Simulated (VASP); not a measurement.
A run of VASP 6.6.1 is set up as follows.

File INCAR:

```
SYSTEM = In2S
  ALGO = Normal
  EDIFF = 1E-7
  EDIFFG = -0.08
  ENCUT = 500
  GGA = PE
  GGA_COMPAT = .False.
  IBRION = 2
  ISIF = 3
  ISMEAR = 0
  LASPH = .True.
  LCHARG = .False.
  LREAL = .False.
  LWAVE = .False.
  NELM = 120
  NELMIN = 4
  NSW = 36
  PREC = Accurate
  SIGMA = 0.15
```

File KPOINTS:

```
k-points
0
Gamma
  4 4 2
  0 0 0
```

The input POSCAR:

```
In2S
1.0
    3.4205228500      0.0000000000      0.0000000000
    0.0000000000      3.4205228500      0.0000000000
    0.0000000000      0.0000000000      7.8240505900
In S
2 1
Direct
    0.0000000000      0.0000000000      0.6712368800
    0.0000000000      0.0000000000      0.3287631200
    0.0000000000      0.0000000000      0.0000000000
```

Potentials or basis: VASP PAW PBE potentials, release 64 (In_d, S).

Launch:

```sh
$ cat potpaw_PBE.64/In_d/POTCAR potpaw_PBE.64/S/POTCAR > POTCAR
$ mpirun -np 1 vasp_std > vasp.out
```

Q: Estimate the relaxed volume.

A: 25.63 Å³/atom.

Q: Predict the band gap on the k mesh.

A: Zero (bands 16 and 17 overlap by 2.52 eV).

Q: Estimate the space group after relaxing (to 0.1 Å).

A: P4/mmm (No. 123).

Forces in eV/Å, atoms in the order of the input:
```
In   0.000  0.000 -0.010
In   0.000  0.000  0.010
S    0.000  0.000  0.000
```

Caveat: the k points lie up to 0.53 Å⁻¹ apart in the final cell, too coarse for converged energies and pressures of a metal; the volume moved by over 15 % at a fixed basis, so the end points are rough; spin-orbit coupling is left out, which moves the levels of the heavy elements.

Run time: the PBE cell relaxation behind this (3 atoms in its input) needed 6.5 min (wall time) on one MPI rank of Intel Xeon (Emerald Rapids). The host was shared with other jobs, which can slow a run.
